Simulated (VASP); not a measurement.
# PtSe2 in VASP: notebook

Runs on PtSe2. Level: HSE06. Tasks: single point.

All numbers are computed with VASP 6.6.1; they aren't measurements. Logs are shortened: lines on timing, memory, paths and dates and some standing lists are left out, and cuts for length are marked.

**1. The cell of the first run**

The cell holds a slab with vacuum, 3 atoms: a = 3.777 Å, b = 3.777 Å, c = 30.062 Å, α = 90.00°, β = 90.00°, γ = 120.00°.

**2. Single point, HSE06 (strain +2.0%)**

File POSCAR:

```
PtSe2
1.0
    3.7768429078      0.0000000000      0.0000000000
   -1.8884214539      3.2708419042      0.0000000000
    0.0000000000      0.0000000000     30.0620632936
Pt Se
1 2
Direct
    0.0000000000      0.0000000000      0.2993806484
    0.3333333333      0.6666666667      0.3419396799
    0.6666666667      0.3333333333      0.2568216169
```

File INCAR.step1:

```
SYSTEM = PtSe2
  PREC = Accurate
  ENCUT = 520
  EDIFF = 1E-5
  ISMEAR = 0
  SIGMA = 0.01
  LREAL = .FALSE.
  LASPH = .TRUE.
  NELM = 60
  ALGO = Normal
  ISIF = 2
  LWAVE = .TRUE.
  LDIPOL = .TRUE.
  IDIPOL = 3
  DIPOL = 0.5 0.5 0.299
  GGA = PE
  NBANDS = 18
```

File INCAR.step2:

```
SYSTEM = PtSe2
  PREC = Accurate
  ENCUT = 520
  EDIFF = 1E-7
  ISMEAR = 0
  SIGMA = 0.01
  LREAL = .FALSE.
  LASPH = .TRUE.
  NELM = 60
  ALGO = Normal
  ISIF = 2
  LWAVE = .FALSE.
  LCHARG = .TRUE.
  LDIPOL = .TRUE.
  IDIPOL = 3
  DIPOL = 0.5 0.5 0.299
  GGA = PE
  LHFCALC = .TRUE.
  HFSCREEN = 0.2079
  PRECFOCK = Normal
  LELF = .TRUE.
  LVHAR = .TRUE.
  LVACPOTAV = .TRUE.
  ISTART = 1
  NBANDS = 18
```

File KPOINTS:

```
Automatic mesh
0
G
  6 6 1
  0 0 0
```

Potentials or basis: VASP PAW PBE potentials, release 64 (Pt, Se).

Run with:

```console
$ cat potpaw_PBE.64/Pt/POTCAR potpaw_PBE.64/Se/POTCAR > POTCAR
$ cp INCAR.step1 INCAR
$ mpirun -np 1 vasp_std > vasp.out
$ cp INCAR.step2 INCAR
$ mpirun -np 1 vasp_std > vasp.out
```

OUTCAR:

```text
SYSTEM = PtSe2
   PREC = Accurate
   ENCUT = 520
   EDIFF = 1E-7
   ISMEAR = 0
   LREAL = .FALSE.
   LASPH = .TRUE.
   NELM = 60
   ISIF = 2
   GGA = PE
   LHFCALC = .TRUE.
   HFSCREEN = 0.2079
   PRECFOCK = Normal
   ISTART = 1

 ion  position               nearest neighbor table
   1  0.000  0.000  0.299-   2 2.53   3 2.53   2 2.53   3 2.53   2 2.53   3 2.53
   2  0.333  0.667  0.342-   1 2.53   1 2.53   1 2.53
   3  0.667  0.333  0.257-   1 2.53   1 2.53   1 2.53

  LATTYP: Found a hexagonal cell.
 ALAT       =     3.7768429078
 C/A-ratio  =     7.9595747103

  Lattice vectors:

 A1 = (   3.7768429078,   0.0000000000,   0.0000000000)
 A2 = (  -1.8884214539,   3.2708419042,   0.0000000000)
 A3 = (   0.0000000000,   0.0000000000,  30.0620632936)

Analysis of symmetry for initial positions (statically):
=====================================================================
 Subroutine PRICEL returns:
 Original cell was already a primitive cell.

 Routine SETGRP: Setting up the symmetry group for a
 hexagonal supercell.

 Subroutine GETGRP returns: Found 12 space group operations
 (whereof  6 operations were pure point group operations)
 out of a pool of 24 trial point group operations.

The static configuration has the point symmetry C_3v.
 The point group associated with its full space group is D_3d.

Analysis of symmetry for dynamics (positions and initial velocities):
=====================================================================
 Subroutine PRICEL returns:
 Original cell was already a primitive cell.

 Routine SETGRP: Setting up the symmetry group for a
 hexagonal supercell.

 Subroutine GETGRP returns: Found 12 space group operations
 (whereof  6 operations were pure point group operations)
 out of a pool of 24 trial point group operations.

The dynamic configuration has the point symmetry C_3v.
 The point group associated with its full space group is D_3d.

 Subroutine INISYM returns: Found 12 space group operations
 (whereof  6 operations are pure point group operations),
 and found     1 'primitive' translations

----------------------------------------------------------------------------------------

                                     Primitive cell

  volume of cell :     371.3704

  direct lattice vectors                    reciprocal lattice vectors
     3.776842908  0.000000000  0.000000000     0.264771404  0.152865841  0.000000000
    -1.888421454  3.270841904  0.000000000     0.000000000  0.305731683  0.000000000
     0.000000000  0.000000000 30.062063294     0.000000000  0.000000000  0.033264516

  length of vectors
     3.776842908  3.776842908 30.062063294     0.305731683  0.305731683  0.033264516

  position of ions in fractional coordinates (direct lattice)
     0.000000000  0.000000000  0.299380648
     0.333333333  0.666666667  0.341939680
     0.666666667  0.333333333  0.256821617

  ion indices of the primitive-cell ions
   primitive index   ion index
                 1           1
                 2           2
                 3           3

----------------------------------------------------------------------------------------

 KPOINTS: Automatic mesh

Automatic generation of k-mesh.
 Grid dimensions read from file:
 generate k-points for:    6    6    1

 Generating k-lattice:

  Cartesian coordinates                     Fractional coordinates (reciprocal lattice)
     0.044128567  0.025477640  0.000000000     0.166666667  0.000000000  0.000000000
     0.000000000  0.050955280  0.000000000     0.000000000  0.166666667  0.000000000
     0.000000000  0.000000000  0.033264516     0.000000000  0.000000000  1.000000000

  Length of vectors
     0.050955280  0.050955280  0.033264516

  Shift w.r.t. Gamma in fractional coordinates (k-lattice)
     0.000000000  0.000000000  0.000000000

 Subroutine IBZKPT returns following result:
 ===========================================

 Found      7 irreducible k-points:

 Following reciprocal coordinates:
            Coordinates               Weight
  0.000000  0.000000  0.000000      1.000000
  0.166667  0.000000  0.000000      6.000000
  0.333333 -0.000000  0.000000      6.000000
  0.500000 -0.000000  0.000000      3.000000
  0.166667  0.166667  0.000000      6.000000
  0.333333  0.166667  0.000000     12.000000
  0.333333  0.333333  0.000000      2.000000
   k-points           NKPTS =      7   k-points in BZ     NKDIM =     36   number of bands    NBANDS=     18
   number of dos      NEDOS =    301   number of ions     NIONS =      3
   total plane-waves  NPLWV = 175616
   dimension x,y,z NGX =    28 NGY =   28 NGZ =  224
   dimension x,y,z NGXF=    56 NGYF=   56 NGZF=  448
   ions per type =               1   2
   NGX,Y,Z   is equivalent  to a cutoff of  12.32, 12.32, 12.39 a.u.
   NGXF,Y,Z  is equivalent  to a cutoff of  24.65, 24.65, 24.77 a.u.
 SYSTEM =  PtSe2
   PREC   = accura    normal or accurate (medium, high low for compatibility)
   ISTART =      1    job   : 0-new  1-cont  2-samecut
   ICHARG =      0    charge: 1-file 2-atom 10-const
   ISPIN  =      1    spin polarized calculation?
   LNONCOLLINEAR =      F non collinear calculations
   LSORBIT =      F    spin-orbit coupling
   LASPH  =      T    aspherical Exc in radial PAW
   ENCUT  =  520.0 eV  38.22 Ry    6.18 a.u.   7.02  7.02 55.90*2*pi/ulx,y,z
   NELM   =     60;   NELMIN=  2; NELMDL=  0     # of ELM steps
   EDIFF  = 0.1E-06   stopping-criterion for ELM
   LREAL  =      F    real-space projection
   EDIFFG = 0.1E-05   stopping-criterion for IOM
   NSW    =      0    number of steps for IOM
   IBRION =     -1    ionic relax: 0-MD 1-quasi-New 2-CG
   NFREE  =      0    steps in history (QN), initial steepest desc. (CG)
   ISIF   =      2    stress and relaxation
   ISYM   =      3    0-nonsym 1-usesym 2-fastsym
   POTIM  = 0.5000    time-step for ionic-motion
   TEBEG  =    0.0;   TEEND  =   0.0 temperature during run
   PSTRESS=    0.0 pullay stress
   NELECT =      22.0000    total number of electrons
   NUPDOWN=      -1.0000    fix difference up-down
   EMIN   =  10.00;   EMAX   =-10.00  energy-range for DOS
   EFERMI =   0.00;   METHOD = LEGACY
   ISMEAR =     0;   SIGMA  =   0.01  broadening in eV -4-tet -1-fermi 0-gaus
   EFERMI_NEDOS =   21; number of points for ismear=-14 and -15
   IALGO  =     38    algorithm
   IMIX   =      1    mixing-type and parameters
     AMIX     =   0.40;   BMIX     =  1.00
     AMIX_MAG =   1.60;   BMIX_MAG =  1.00
  volume/ion in A,a.u.               =     123.79       835.38
  Fermi-wavevector in a.u.,A,eV,Ry     =   0.638185  1.205995  5.541383  0.407280
  Thomas-Fermi vector in A             =   1.703441
   LORBIT       =      0    0 simple, 1 ext, 2 COOP (PROOUT), +10 PAW based schemes
   GGA     = PE    functional components
   LHFCALC =     T    Hartree Fock is set to
   PRECFOCK=normal    Normal, Fast or Accurate (Low or Medium for compatibility)
   ENCUT4O =  -1.0   cutoff for four orbital integrals eV
   NKREDX  =     1    reduce k-point grid by
   NKREDY  =     1    reduce k-point grid by
   NKREDZ  =     1    reduce k-point grid by
   AEXX    =    0.2500 exact exchange contribution
   HFSCREEN=    0.2079 screening length (either q_TF or 0.3 A-1)
   HFSCREENC=   0.2079 screening length for correlation (either q_TF or 0.3 A-1)
   ENCUTFOCK=  -1.0 apply spherical cutoff to Coloumb kernel
   IVDW    =     0    specifies the selected vdW correction
   LEPSILON=     F    determine dielectric tensor
   LRPA    =     F    only Hartree local field effects (RPA)
 non-spin polarized calculation
 Gauss-broadening in eV      SIGMA  =   0.01
  energy-cutoff  :      520.00
  volume of cell :      371.37
 maximum number of plane-waves:     10031
 NGX is ok and might be reduce to    28
  NGX = 24; NGY = 24; NGZ =180

 number of electron      21.9999997 magnetization

 dipolmoment           0.000000      0.000000      0.000035 electrons x Angstroem

 Free energy of the ion-electron system (eV)
  ---------------------------------------------------
  ext. energy  EPLUGINS =         0.00000000
  ---------------------------------------------------
  free energy    TOTEN  =       -17.23505602 eV

  energy without entropy =      -17.23505602  energy(sigma->0) =      -17.23505602

 E-fermi :  -4.3700     XC(G=0):  -1.8325

 val. band max:       -4.4806304513   @ k =   0.1667   0.1667   0.0000
 cond. band min:      -2.2093211755   @ k =   0.1667   0.0000   0.0000
 fundamental gap:      2.2713092759
 Fermi energy:        -4.3699657601

 k-point     1 :       0.0000    0.0000    0.0000
  band No.  band energies     occupation
      1     -19.7249      2.00000
      2     -17.6594      2.00000
      3     -10.1306      2.00000
      4     -10.1306      2.00000
      5     -10.0851      2.00000
      6      -8.0092      2.00000
[... 10 lines left out ...]
     17       1.9005      0.00000
     18       2.3287      0.00000

 k-point     2 :       0.1667    0.0000    0.0000
  band No.  band energies     occupation
      1     -19.4176      2.00000
      2     -17.7050      2.00000
      3     -10.1427      2.00000
      4      -9.9236      2.00000
      5      -9.7986      2.00000
      6      -8.3624      2.00000
[... 10 lines left out ...]
     17       2.6525      0.00000
     18       2.6763      0.00000

 k-point     3 :       0.3333   -0.0000    0.0000
  band No.  band energies     occupation
      1     -18.6736      2.00000
      2     -17.8186      2.00000
      3     -10.4175      2.00000
      4      -9.5893      2.00000
      5      -9.3813      2.00000
      6      -8.8360      2.00000
[... 10 lines left out ...]
     17       3.4565      0.00000
     18       3.6533      0.00000

 k-point     4 :       0.5000   -0.0000    0.0000
  band No.  band energies     occupation
      1     -18.1301      2.00000
      2     -17.9604      2.00000
      3     -11.1165      2.00000
      4      -9.5427      2.00000
      5      -8.8717      2.00000
      6      -8.4367      2.00000
[... 10 lines left out ...]
     17       4.4971      0.00000
     18       4.8973      0.00000

 k-point     5 :       0.1667    0.1667    0.0000
  band No.  band energies     occupation
      1     -18.8862      2.00000
      2     -17.7820      2.00000
      3     -10.0187      2.00000
      4      -9.7829      2.00000
      5      -9.4944      2.00000
      6      -8.6984      2.00000
[... 10 lines left out ...]
     17       3.0986      0.00000
     18       3.3727      0.00000

 k-point     6 :       0.3333    0.1667    0.0000
  band No.  band energies     occupation
      1     -18.2040      2.00000
      2     -17.8931      2.00000
      3     -10.6329      2.00000
      4      -9.7395      2.00000
      5      -9.0780      2.00000
      6      -8.5578      2.00000
[... 10 lines left out ...]
     17       4.5703      0.00000
     18       4.6673      0.00000

 k-point     7 :       0.3333    0.3333    0.0000
  band No.  band energies     occupation
      1     -17.9364      2.00000
      2     -17.9364      2.00000
      3     -10.1633      2.00000
      4      -9.8541      2.00000
      5      -9.8541      2.00000
      6      -8.2927      2.00000
[... 10 lines left out ...]
     17       5.1235      0.00000
     18       5.2594      0.00000

------------------------ aborting loop because EDIFF is reached ----------------------------------------

 vacuum level on the upper side and lower side of the slab       (xc-potential included)        -0.029        -0.021

  FORCE on cell =-STRESS in cart. coord.  units (eV):
  Direction    XX          YY          ZZ          XY          YZ          ZX
  --------------------------------------------------------------------------------------
  -------------------------------------------------------------------------------------
  Total       -2.3612566     -2.3612566     -0.7351416     -0.0000000      0.0000000      0.0000000
  in kB      -10.1870048    -10.1870048     -3.1715700     -0.0000000      0.0000000      0.0000000
  external PRESSURE =      -7.8485265 kB  Pullay stress =       0.0000000 kB

 VOLUME and BASIS-vectors are now :
 -----------------------------------------------------------------------------
  energy-cutoff  :      520.00
  volume of cell :      371.37
      direct lattice vectors                 reciprocal lattice vectors
     3.776842908  0.000000000  0.000000000     0.264771404  0.152865841  0.000000000
    -1.888421454  3.270841904  0.000000000     0.000000000  0.305731683  0.000000000
     0.000000000  0.000000000 30.062063294     0.000000000  0.000000000  0.033264516

 POSITION                                       TOTAL-FORCE (eV/Angst)
 -----------------------------------------------------------------------------------
      0.00000      0.00000      9.00000         0.000000      0.000000     -0.000000
     -0.00000      2.18056     10.27941        -0.000000      0.000000     -0.281302
      1.88842      1.09028      7.72059         0.000000     -0.000000      0.281302
 -----------------------------------------------------------------------------------
    total drift:                               -0.000000     -0.000000      0.000314

  FREE ENERGIE OF THE ION-ELECTRON SYSTEM (eV)
  ---------------------------------------------------
  free  energy   TOTEN  =       -17.2350560174 eV

  energy  without entropy=      -17.2350560174  energy(sigma->0) =      -17.23505602

 vacuum level on the upper side and lower side of the slab         1.823         1.823
```

Run time: 41 min. Hardware: 1 thread of Intel Xeon Platinum 8259CL at 2.50GHz (Skylake/Cascade Lake), shared host; peak memory 0.65 GiB.

Results:

| Quantity | Value |
| --- | --- |
| Free energy | -17.2351 eV |
| Largest force | 0.281 eV/Å |
| Band gap on the k mesh | 2.27 eV, indirect (least direct gap 2.28 eV) |
| Ionisation potential of the upper face | 6.30 eV |

Forces in eV/Å, atoms in the order of the input:
```
Pt   0.000  0.000  0.000
Se   0.000  0.000 -0.281
Se   0.000  0.000  0.281
```

Levels at points of the mesh, in eV from the valence-band top:
```csv
k point,band 8,band 9,band 10,band 11,band 12,band 13,band 14,band 15
"(0.00, 0.00, 0.00)",-1.54,-0.42,0.00,0.00,3.64,3.64,5.37,5.97
"(0.50, 0.00, 0.00)",-2.96,-2.36,-2.06,-1.35,3.05,3.45,5.68,7.16
```

Caveat: the cell differs from its parent crystal (strain +2.0%); the PAW data sets were made with another functional, which shifts forces and pressure a little; spin-orbit coupling is left out, which moves the levels of the heavy elements.

**3. Single point, HSE06 (strain -2.0%)**

File POSCAR:

```
PtSe2
1.0
    3.6287314212      0.0000000000      0.0000000000
   -1.8143657106      3.1425735943      0.0000000000
    0.0000000000      0.0000000000     30.0620632936
Pt Se
1 2
Direct
    0.0000000000      0.0000000000      0.2993806484
    0.3333333333      0.6666666667      0.3445809370
    0.6666666667      0.3333333333      0.2541803597
```

File INCAR.step1:

```
SYSTEM = PtSe2
PREC     = Accurate       ! precision mode
ENCUT    = 520            ! plane-wave cutoff, eV
EDIFF    = 1E-5           ! SCF threshold, eV
ISMEAR   = 0              ! smearing method
SIGMA    = 0.01           ! smearing width, eV
LREAL    = .FALSE.        ! projectors in reciprocal space
LASPH    = .TRUE.         ! aspherical terms in the spheres
NELM     = 100            ! most SCF steps
ALGO     = Normal         ! electronic algorithm
ISIF     = 2              ! what is computed and relaxed
LWAVE    = .TRUE.         ! write WAVECAR
LCHARG   = .FALSE.        ! write CHGCAR
LDIPOL   = .TRUE.       
IDIPOL   = 3            
DIPOL    = 0.5 0.5 0.299
NBANDS   = 18             ! bands
GGA      = PE             ! functional
```

File INCAR.step2:

```
SYSTEM = PtSe2
PREC     = Accurate       ! precision mode
ENCUT    = 520            ! plane-wave cutoff, eV
EDIFF    = 1E-6           ! SCF threshold, eV
ISMEAR   = 0              ! smearing method
SIGMA    = 0.01           ! smearing width, eV
LREAL    = .FALSE.        ! projectors in reciprocal space
LASPH    = .TRUE.         ! aspherical terms in the spheres
NELM     = 100            ! most SCF steps
ALGO     = Normal         ! electronic algorithm
ISIF     = 2              ! what is computed and relaxed
LWAVE    = .FALSE.        ! write WAVECAR
LCHARG   = .FALSE.        ! write CHGCAR
LDIPOL   = .TRUE.       
IDIPOL   = 3            
DIPOL    = 0.5 0.5 0.299
GGA      = PE             ! functional
LHFCALC  = .TRUE.         ! exact exchange
HFSCREEN = 0.2079         ! screening, 1/A
PRECFOCK = Normal       
NBANDS   = 18             ! bands
ISTART   = 1
```

KPOINTS is that of step 2.

Potentials or basis: VASP PAW PBE potentials, release 64 (Pt, Se).

Run with:

```console
$ cat potpaw_PBE.64/Pt/POTCAR potpaw_PBE.64/Se/POTCAR > POTCAR
$ cp INCAR.step1 INCAR
$ mpirun -np 1 vasp_std > vasp.out
$ cp INCAR.step2 INCAR
$ mpirun -np 1 vasp_std > vasp.out
```

Wall time 27 min (1 thread of Intel Xeon Platinum 8259CL at 2.50GHz (Skylake/Cascade Lake), shared host); peak memory 0.64 GiB.

The run converged. Its results:

* Free energy: -17.2534 eV
* Largest force: 0.293 eV/Å
* Band gap on the k mesh: 2.10 eV, indirect (least direct gap 2.26 eV)

Forces on the atoms (eV/Å):
```
Pt   0.000  0.000  0.000
Se   0.000  0.000 -0.293
Se   0.000  0.000  0.293
```

Levels at points of the mesh, in eV from the valence-band top:
| k point | band 7 | band 8 | band 9 | band 10 | band 11 | band 12 | band 13 | band 14 | band 15 | band 16 |
| --- | --- | --- | --- | --- | --- | --- | --- | --- | --- | --- |
| (0.00, 0.00, 0.00) | -3.93 | -2.11 | -1.02 | 0.00 | 0.00 | 3.58 | 3.58 | 5.13 | 5.59 | 5.92 |
| (0.50, 0.00, 0.00) | -3.31 | -3.19 | -2.73 | -2.02 | -1.96 | 3.08 | 3.29 | 5.40 | 6.83 | 8.14 |

Caveat: the cell differs from its parent crystal (strain -2.0%); the PAW data sets were made with another functional, which shifts forces and pressure a little; spin-orbit coupling is left out, which moves the levels of the heavy elements.
